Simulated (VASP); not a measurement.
## SrCo3: single point with PBEsol

SrCo3:

```xyz
4
Lattice="4.2074 0.0000 0.0000 0.0000 4.2074 0.0000 0.0000 0.0000 4.2074" Properties=species:S:1:pos:R:3 pbc="T T T"
Sr    0.0000    0.0000    0.0000
Co    0.0000    2.1037    2.1037
Co    2.1037    2.1037    0.0000
Co    2.1037    0.0000    2.1037
```

```json
{
 "Program": "VASP 6.6.1",
 "Task": "single point",
 "Functional": "PBEsol",
 "Potentials or basis": "VASP PAW PBE potentials, release 64 (Sr_sv, Co)",
 "Cutoff": "520 eV",
 "k mesh": "8 × 8 × 8",
 "Occupations": "gaussian, width 0.05 eV",
 "Spin": "collinear spin, ferromagnetic start",
 "Starting moments": "[0.0, 1.5, 1.5, 1.5] μB",
 "Dipole correction": "no",
 "Further INCAR settings": "ALGO = Normal; EDIFF = 1e-07; NBANDS = 30"
}
```

| Quantity | Value |
| --- | --- |
| Pressure | -12.0 GPa |
| Net moment | 4.33 μB per cell |
| Site moments | Sr -0.11; Co +1.58 μB |
| Valence electrons inside the program's atomic spheres | Sr 8.16; Co 7.84 |

Levels at points of the mesh, in eV from the Fermi level:
Spin up:
| k point | band 18 | band 19 | band 20 | band 21 | band 22 | band 23 | band 24 | band 25 |
| --- | --- | --- | --- | --- | --- | --- | --- | --- |
| (0.00, 0.00, 0.00) | -0.87 | -0.87 | -0.87 | 2.55 | 2.55 | 2.81 | 2.81 | 2.81 |
| (0.50, 0.00, 0.00) | -1.38 | -1.22 | -1.22 | -0.87 | 2.42 | 2.42 | 2.68 | 5.43 |
| (0.50, 0.50, 0.00) | -1.55 | -1.34 | -1.10 | -0.29 | 0.50 | 0.50 | 3.57 | 3.57 |
| (0.50, 0.50, 0.50) | -1.01 | -1.01 | -0.19 | 1.12 | 1.12 | 1.12 | 1.85 | 1.85 |
Spin down:
```tsv
k point	band 14	band 15	band 16	band 17	band 18	band 19
(0.00, 0.00, 0.00)	-0.28	0.48	0.48	0.66	0.66	0.66
(0.50, 0.00, 0.00)	-0.69	-0.07	0.00	0.00	0.08	0.19
(0.50, 0.50, 0.00)	-0.51	-0.34	-0.04	0.06	0.08	0.09
(0.50, 0.50, 0.50)	-0.12	-0.12	-0.10	-0.10	0.68	0.68
```

Run time: 100 s on 1 thread of AMD EPYC 9R45 96-Core Processor (Zen 5), on a shared host, peak memory 0.25 GiB.

Caveat: the cell stands under tension; the PAW data sets were made with another functional, which shifts forces and pressure a little.
